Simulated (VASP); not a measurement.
# B17N18 (a cell with a defect) in VASP: single point with PBE

Aim: the single point of B17N18 (a cell with a defect) with PBE.

All numbers are computed with VASP 6.6.1; they aren't measurements. Logs are shortened: lines on timing, memory, paths and dates and some standing lists are left out, and cuts for length are marked.

**1. The cell of the first run**

The cell holds a defect, 35 atoms: a = 7.465 Å, b = 7.465 Å, c = 6.495 Å, α = 90.00°, β = 90.00°, γ = 120.00°.

**2. Single point, PBE**

Input file INCAR:

```
PREC     = Accurate       # precision mode
ENCUT    = 520            # plane-wave cutoff, eV
EDIFF    = 1E-6           # SCF threshold, eV
ISMEAR   = -1             # smearing method
SIGMA    = 0.01           # smearing width, eV
LREAL    = Auto         
LASPH    = T              # aspherical terms in the spheres
NELM     = 120            # most SCF steps
ALGO     = Normal         # electronic algorithm
ISIF     = 2              # what is computed and relaxed
LWAVE    = F              # write WAVECAR
LCHARG   = F              # write CHGCAR
GGA      = PE             # functional
NELECT   = 144.0        
NBANDS   = 94             # bands
GGA_COMPAT= F
```

Input file KPOINTS:

```
Automatic mesh
0
Gamma
  2 2 2
  0.5 0.5 0.5
```

Input file POSCAR:

```
B17N18
1.0
    7.4650312800      0.0000000000      0.0000000000
   -3.7325156400      6.4649067300      0.0000000000
    0.0000000000      0.0000000000      6.4954828800
B N
17 18
Direct
    0.1116012000      0.2120817200      0.2160813800
    0.2222260100      0.1157745700      0.8499808400
    0.1113539800      0.5514296600      0.2619461500
    0.2175219500      0.4450546400      0.7619361900
    0.1065935900      0.8860353300      0.1970560200
    0.2166825000      0.7796643100      0.7703122200
    0.5468489600      0.4403933200      0.6739011800
    0.5477270600      0.1148534000      0.7619160700
    0.4506837100      0.5511933100      0.3079132000
    0.4500772100      0.8927334200      0.2433050800
    0.5487366200      0.7767379200      0.7596056300
    0.7700801900      0.2127200200      0.2805054600
    0.8858279800      0.1138173300      0.7642619300
    0.7767589200      0.5561923300      0.3268666200
    0.8828983600      0.4458729300      0.7535766600
    0.7776946800      0.8850847200      0.2620430700
    0.8854520000      0.7771456700      0.7619691300
    0.1058061200      0.2246812500      0.7810851900
    0.1902173500      0.0939437200      0.1126495000
    0.1062889900      0.5562833800      0.7619293000
    0.2257621100      0.4370249700      0.2619924100
    0.1061182000      0.8879208800      0.7797359900
    0.2201160700      0.7738943000      0.2253301700
    0.4393001800      0.2232857800      0.7619009400
    0.5573285500      0.1055012000      0.2618067300
    0.4378936500      0.5567674000      0.7427893500
    0.5688327100      0.4725382300      0.4112601300
    0.4399710500      0.8895212700      0.7731173900
    0.5552306400      0.7707560500      0.2565469200
    0.7730518100      0.2225944200      0.7507044000
    0.8920476000      0.1075543800      0.2675001400
    0.7746671000      0.5564711800      0.7442048700
    0.8888861700      0.4426731100      0.2984821100
    0.7732391400      0.8893261000      0.7619440300
    0.8895702500      0.7732596600      0.2620378100
```

Potentials or basis: VASP PAW PBE potentials, release 64 (B, N).

Run with:

```bash
$ cat potpaw_PBE.64/B/POTCAR potpaw_PBE.64/N/POTCAR > POTCAR
$ mpirun -np 1 vasp_std > vasp.out
```

OUTCAR:

```text
PREC = Accurate
   ENCUT = 520
   EDIFF = 1E-6
   ISMEAR = -1
   LREAL = Auto
   LASPH = T
   NELM = 120
   ISIF = 2
   GGA = PE
   NELECT = 144.0

 ion  position               nearest neighbor table
   1  0.112  0.212  0.216-  19 1.45  31 1.46  21 1.48
   2  0.222  0.116  0.850-  24 1.52  18 1.52  22 1.54  19 1.72
   3  0.111  0.551  0.262-  33 1.46  23 1.46  21 1.48
   4  0.218  0.445  0.762-  26 1.43  18 1.43  20 1.44
   5  0.107  0.886  0.197-  19 1.46  35 1.47  23 1.47
   6  0.217  0.780  0.770-  22 1.42  28 1.44  20 1.45
   7  0.547  0.440  0.674-  24 1.52  26 1.52  32 1.54  27 1.72
   8  0.548  0.115  0.762-  24 1.40  30 1.46  28 1.46
   9  0.451  0.551  0.308-  27 1.45  29 1.46  21 1.48
  10  0.450  0.893  0.243-  25 1.38  29 1.47  23 1.49
  11  0.549  0.777  0.760-  26 1.43  28 1.44  34 1.45
  12  0.770  0.213  0.281-  25 1.38  31 1.47  33 1.49
  13  0.886  0.114  0.764-  18 1.43  30 1.44  34 1.45
[... 9 lines left out ...]
  23  0.220  0.774  0.225-   3 1.46   5 1.47  10 1.49
  24  0.439  0.223  0.762-   8 1.40   2 1.52   7 1.52
  25  0.557  0.106  0.262-  10 1.38  12 1.38
  26  0.438  0.557  0.743-  11 1.43   4 1.43   7 1.52
  27  0.569  0.473  0.411-   9 1.45  14 1.46   7 1.72
  28  0.440  0.890  0.773-  11 1.44   6 1.44   8 1.46
  29  0.555  0.771  0.257-  16 1.44   9 1.46  10 1.47
  30  0.773  0.223  0.751-  13 1.44  15 1.44   8 1.46
  31  0.892  0.108  0.268-  16 1.44   1 1.46  12 1.47
  32  0.775  0.556  0.744-  15 1.42  17 1.43   7 1.54
  33  0.889  0.443  0.298-   3 1.46  14 1.47  12 1.49
  34  0.773  0.889  0.762-  17 1.45  13 1.45  11 1.45
  35  0.890  0.773  0.262-  16 1.45  14 1.47   5 1.47

  LATTYP: Found a hexagonal cell.
 ALAT       =     7.4650312800
 C/A-ratio  =     0.8701213212

  Lattice vectors:

 A1 = (   7.4650312800,   0.0000000000,   0.0000000000)
 A2 = (  -3.7325156400,   6.4649067300,   0.0000000000)
 A3 = (   0.0000000000,   0.0000000000,   6.4954828800)

Analysis of symmetry for initial positions (statically):
=====================================================================
 Subroutine PRICEL returns:
 Original cell was already a primitive cell.

 Routine SETGRP: Setting up the symmetry group for a
 hexagonal supercell.

 Subroutine GETGRP returns: Found  1 space group operations
 (whereof  1 operations were pure point group operations)
 out of a pool of 24 trial point group operations.

The static configuration has the point symmetry C_1 .

Analysis of symmetry for dynamics (positions and initial velocities):
=====================================================================
 Subroutine PRICEL returns:
 Original cell was already a primitive cell.

 Routine SETGRP: Setting up the symmetry group for a
 hexagonal supercell.

 Subroutine GETGRP returns: Found  1 space group operations
 (whereof  1 operations were pure point group operations)
 out of a pool of 24 trial point group operations.

The dynamic configuration has the point symmetry C_1 .

 Subroutine INISYM returns: Found  1 space group operations
 (whereof  1 operations are pure point group operations),
 and found     1 'primitive' translations

----------------------------------------------------------------------------------------

                                     Primitive cell

  volume of cell :     313.4768

  direct lattice vectors                    reciprocal lattice vectors
     7.465031280  0.000000000  0.000000000     0.133957912  0.077340636  0.000000000
    -3.732515640  6.464906730  0.000000000     0.000000000  0.154681273  0.000000000
     0.000000000  0.000000000  6.495482880     0.000000000  0.000000000  0.153953142

  length of vectors
     7.465031280  7.465031281  6.495482880     0.154681273  0.154681273  0.153953142

  position of ions in fractional coordinates (direct lattice)
     0.111601200  0.212081720  0.216081380
     0.222226010  0.115774570  0.849980840
     0.111353980  0.551429660  0.261946150
     0.217521950  0.445054640  0.761936190
     0.106593590  0.886035330  0.197056020
     0.216682500  0.779664310  0.770312220
[... 27 lines left out ...]
     0.773239140  0.889326100  0.761944030
     0.889570250  0.773259660  0.262037810

  ion indices of the primitive-cell ions
   primitive index   ion index
                 1           1
                 2           2
                 3           3
                 4           4
                 5           5
                 6           6
[... 27 lines left out ...]
                34          34
                35          35

----------------------------------------------------------------------------------------

 KPOINTS: Automatic mesh

Automatic generation of k-mesh.
 Grid dimensions read from file:
 generate k-points for:    2    2    2

 Generating k-lattice:

  Cartesian coordinates                     Fractional coordinates (reciprocal lattice)
     0.066978956  0.038670318  0.000000000     0.500000000  0.000000000  0.000000000
     0.000000000  0.077340636  0.000000000     0.000000000  0.500000000  0.000000000
     0.000000000  0.000000000  0.076976571     0.000000000  0.000000000  0.500000000

  Length of vectors
     0.077340636  0.077340636  0.076976571

  Shift w.r.t. Gamma in fractional coordinates (k-lattice)
     0.500000000  0.500000000  0.500000000

 Subroutine IBZKPT returns following result:
 ===========================================

 Found     12 irreducible k-points:

 Following reciprocal coordinates:
            Coordinates               Weight
  0.250000  0.250000  0.250000      2.000000
 -0.250000  0.500000  0.250000      2.000000
  0.500000  0.250000  0.250000      2.000000
 -0.250000 -0.250000  0.250000      2.000000
  0.250000  0.500000  0.250000      2.000000
  0.500000 -0.250000  0.250000      2.000000
 -0.250000  0.250000  0.250000      2.000000
 -0.250000  0.000000  0.250000      2.000000
  0.000000 -0.250000  0.250000      2.000000
  0.250000 -0.250000  0.250000      2.000000
  0.250000  0.000000  0.250000      2.000000
  0.000000  0.250000  0.250000      2.000000
   k-points           NKPTS =     12   k-points in BZ     NKDIM =     12   number of bands    NBANDS=     94
   number of dos      NEDOS =    301   number of ions     NIONS =     35
   total plane-waves  NPLWV = 150528
   dimension x,y,z NGX =    56 NGY =   56 NGZ =   48
   dimension x,y,z NGXF=   112 NGYF=  112 NGZF=   96
   ions per type =              17  18
   NGX,Y,Z   is equivalent  to a cutoff of  12.47, 12.47, 12.29 a.u.
   NGXF,Y,Z  is equivalent  to a cutoff of  24.94, 24.94, 24.57 a.u.
 SYSTEM =  unknown system
   PREC   = accura    normal or accurate (medium, high low for compatibility)
   ISTART =      0    job   : 0-new  1-cont  2-samecut
   ICHARG =      2    charge: 1-file 2-atom 10-const
   ISPIN  =      1    spin polarized calculation?
   LNONCOLLINEAR =      F non collinear calculations
   LSORBIT =      F    spin-orbit coupling
   LASPH  =      T    aspherical Exc in radial PAW
   ENCUT  =  520.0 eV  38.22 Ry    6.18 a.u.  13.88 13.88 12.08*2*pi/ulx,y,z
   NELM   =    120;   NELMIN=  2; NELMDL= -5     # of ELM steps
   EDIFF  = 0.1E-05   stopping-criterion for ELM
   LREAL  =      T    real-space projection
   EDIFFG = 0.1E-04   stopping-criterion for IOM
   NSW    =      0    number of steps for IOM
   IBRION =     -1    ionic relax: 0-MD 1-quasi-New 2-CG
   NFREE  =      0    steps in history (QN), initial steepest desc. (CG)
   ISIF   =      2    stress and relaxation
   ISYM   =      2    0-nonsym 1-usesym 2-fastsym
   POTIM  = 0.5000    time-step for ionic-motion
   TEBEG  =    0.0;   TEEND  =   0.0 temperature during run
   PSTRESS=    0.0 pullay stress
   NELECT =     144.0000    total number of electrons
   NUPDOWN=      -1.0000    fix difference up-down
   EMIN   =  10.00;   EMAX   =-10.00  energy-range for DOS
   EFERMI =   0.00;   METHOD = LEGACY
   ISMEAR =    -1;   SIGMA  =   0.01  broadening in eV -4-tet -1-fermi 0-gaus
   EFERMI_NEDOS =   21; number of points for ismear=-14 and -15
   IALGO  =     38    algorithm
   IMIX   =      4    mixing-type and parameters
     AMIX     =   0.40;   BMIX     =  1.00
     AMIX_MAG =   1.60;   BMIX_MAG =  1.00
  volume/ion in A,a.u.               =       8.96        60.44
  Fermi-wavevector in a.u.,A,eV,Ry     =   1.263166  2.387038 21.709310  1.595589
  Thomas-Fermi vector in A             =   2.396537
   LORBIT       =      0    0 simple, 1 ext, 2 COOP (PROOUT), +10 PAW based schemes
   GGA     = PE    functional components
   LHFCALC =     F    Hartree Fock is set to
   AEXX    =    0.0000 exact exchange contribution
   IVDW    =     0    specifies the selected vdW correction
   LEPSILON=     F    determine dielectric tensor
   LRPA    =     F    only Hartree local field effects (RPA)
 non-spin polarized calculation
  energy-cutoff  :      520.00
  volume of cell :      313.48
 maximum number of plane-waves:      8452
   NGX = 27   NGY = 27   NGZ = 25

 number of electron     143.9999998 magnetization

 Free energy of the ion-electron system (eV)
  ---------------------------------------------------
  ext. energy  EPLUGINS =         0.00000000
  ---------------------------------------------------
  free energy    TOTEN  =      -288.36825622 eV

  energy without entropy =     -288.36825622  energy(sigma->0) =     -288.36825622

 E-fermi :   4.2287     XC(G=0): -10.2931

 val. band max:        3.9599352626   @ k =  -0.2500   0.0000   0.2500
 cond. band min:       6.5442642392   @ k =  -0.2500  -0.2500   0.2500
 fundamental gap:      2.5843289765
 Fermi energy:         4.2286705106

 k-point     1 :       0.2500    0.2500    0.2500
  band No.  band energies     occupation
      1     -15.2347      2.00000
      2     -14.7908      2.00000
      3     -14.6781      2.00000
      4     -14.4805      2.00000
      5     -14.2261      2.00000
      6     -13.5928      2.00000
[... 76 lines left out ...]
     83       9.3661      0.00000
     84       9.5438      0.00000

 k-point     2 :      -0.2500    0.5000    0.2500
  band No.  band energies     occupation
      1     -15.2335      2.00000
      2     -14.7773      2.00000
      3     -14.6845      2.00000
      4     -14.4797      2.00000
      5     -14.2385      2.00000
      6     -13.6236      2.00000
[... 863 lines left out ...]
  band No.  band energies     occupation
      1     -15.4826      2.00000
      2     -14.8639      2.00000
      3     -14.4437      2.00000
      4     -14.0013      2.00000
      5     -13.8427      2.00000
      6     -13.7885      2.00000
[... 76 lines left out ...]
     83       9.3281      0.00000
     84       9.7184      0.00000
 [bands above 84 left out]

------------------------ aborting loop because EDIFF is reached ----------------------------------------

  FORCE on cell =-STRESS in cart. coord.  units (eV):
  Direction    XX          YY          ZZ          XY          YZ          ZX
  --------------------------------------------------------------------------------------
  -------------------------------------------------------------------------------------
  Total       31.7551891     31.0520210     23.4461762     -0.6126620      0.7414898      0.4345949
  in kB      162.3005338    158.7066469    119.8332310     -3.1313107      3.7897487      2.2212110
  external PRESSURE =     146.9468039 kB  Pullay stress =       0.0000000 kB

 VOLUME and BASIS-vectors are now :
 -----------------------------------------------------------------------------
  energy-cutoff  :      520.00
  volume of cell :      313.48
      direct lattice vectors                 reciprocal lattice vectors
     7.465031280  0.000000000  0.000000000     0.133957912  0.077340636  0.000000000
    -3.732515640  6.464906730  0.000000000     0.000000000  0.154681273  0.000000000
     0.000000000  0.000000000  6.495482880     0.000000000  0.000000000  0.153953142

 POSITION                                       TOTAL-FORCE (eV/Angst)
 -----------------------------------------------------------------------------------
      0.04151      1.37109      1.40355        -0.135737      0.047024      0.007077
      1.22679      0.74847      5.52104         0.084834     -0.112784      0.005003
     -1.22696      3.56494      1.70147        -0.240620      0.139558     -0.000686
     -0.03737      2.87724      4.94914         0.243120     -0.142122     -0.000615
     -2.51142      5.72814      1.27997        -0.047749      0.037737     -0.004996
     -1.29257      5.04046      5.00355         0.134978     -0.098023     -0.009268
[... 27 lines left out ...]
      2.45283      5.74941      4.94919        -0.095015      0.055120      0.000415
      3.75447      4.99905      1.70206         0.030333     -0.019592     -0.000769
 -----------------------------------------------------------------------------------
    total drift:                               -0.009314      0.003714     -0.000693

  FREE ENERGIE OF THE ION-ELECTRON SYSTEM (eV)
  ---------------------------------------------------
  free  energy   TOTEN  =      -288.3682562247 eV

  energy  without entropy=     -288.3682562247  energy(sigma->0) =     -288.36825622
```

It took 16 min on 1 thread of Oxide Virtual Turin-like, shared host; peak memory 0.46 GiB.

What came out:

- Free energy: -288.3683 eV
- Largest force: 0.354 eV/Å

Forces in eV/Å, atoms in the order of the input:
```
B   -0.136  0.047  0.007
B    0.085 -0.113  0.005
B   -0.241  0.140 -0.001
B    0.243 -0.142 -0.001
B   -0.048  0.038 -0.005
B    0.135 -0.098 -0.009
B    0.141 -0.017 -0.006
B    0.091 -0.054  0.000
B   -0.106  0.093 -0.010
B   -0.232  0.164 -0.111
B    0.201 -0.077 -0.056
B   -0.261  0.119  0.112
B    0.169 -0.132  0.055
B   -0.057  0.021  0.006
B    0.152 -0.064  0.009
B   -0.139  0.085 -0.001
B    0.135 -0.079 -0.001
N   -0.114  0.102 -0.026
N    0.015 -0.005 -0.052
N   -0.249  0.143  0.001
N    0.306 -0.178 -0.001
N   -0.160  0.077  0.170
N    0.121 -0.130  0.116
N   -0.087  0.050  0.000
N    0.172 -0.100  0.000
N   -0.146  0.048  0.027
N    0.011 -0.011  0.052
N   -0.177  0.079  0.040
N    0.194 -0.084  0.065
N   -0.155  0.113 -0.038
N    0.171 -0.129 -0.066
N   -0.144  0.100 -0.168
N    0.174 -0.039 -0.114
N   -0.095  0.055  0.000
N    0.030 -0.020 -0.001
```

Caveat: the cell carries a net charge on a neutralising background, which shifts energy and pressure; the cell is charged against a uniform background, so pressure and absolute levels hang on convention.
